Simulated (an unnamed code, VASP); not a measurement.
HfH3 in VASP and in the unnamed code

```
CELL_PARAMETERS angstrom
5.34266 0.00000 0.00000
-2.67133 4.62688 0.00000
0.00000 0.00000 2.74982
ATOMIC_POSITIONS crystal
Hf 0.66667 0.33333 0.00000
Hf 0.33333 0.66667 0.00000
H 0.67005 0.67005 0.50000
H 0.32995 0.00000 0.50000
H 0.00000 0.32995 0.50000
H 0.00000 0.67005 0.50000
H 0.67005 0.00000 0.50000
H 0.32995 0.32995 0.50000
```

Change from the starting cell: ordered vacancies on the cation sites of aluminium diboride (P6/mmm, No. 191).

Alike in both runs: functional PBE; k mesh 12 × 12 × 14; occupations gaussian, width 0.1 eV; no spin polarisation.

The unnamed code relaxed the structure, and its values are those at the end. VASP's run is a single point on that final structure, the one shown.

```csv
,VASP,unnamed code
version,VASP 6.6.1,unnamed code
potentials or method,"VASP PAW PBE potentials, release 64 (Hf_pv, H), cutoff 520 eV","scalar-relativistic, plane waves, PAW"
valence electrons in the cell,26,58
```

VASP gave:

* gap on the k mesh at the Fermi level (eV): none
* pressure (GPa): -0.8
* rms of the force components (eV/Å): 0.005

**Question.** Estimate the unnamed code's values.

**Answer.** gap on the k mesh at the Fermi level (eV): none; pressure (GPa): 0.0; rms of the force components (eV/Å): 0.000.

A gap of «none» marks a metal or a gap that the smearing closes. VASP's potentials hold 26 valence electrons a cell and the unnamed code's 58, so a difference there can come from the potentials and not from the codes.

Spin-orbit coupling is off throughout.

Time and hardware:

|  | VASP | unnamed code |
| --- | --- | --- |
| wall time | not given | 101 s |
| run on | 1 core | 1 thread |
| processor | Intel Xeon Platinum 8559C (Emerald Rapids) | Intel Xeon Platinum 8375C (Ice Lake) |
| launch command | `mpirun -np 1 vasp_std > vasp.out` | `dft run input.yaml --threads 1 --pin off --max-ram 2048MiB --backend cpu --events-out ev --progress --plain --runs-dir out` |

Each run was timed once on a shared host, so it is rough. The unnamed code's time covers its whole relaxation, of 4 steps. The unnamed code was a development build. These times show the scale of the cost.
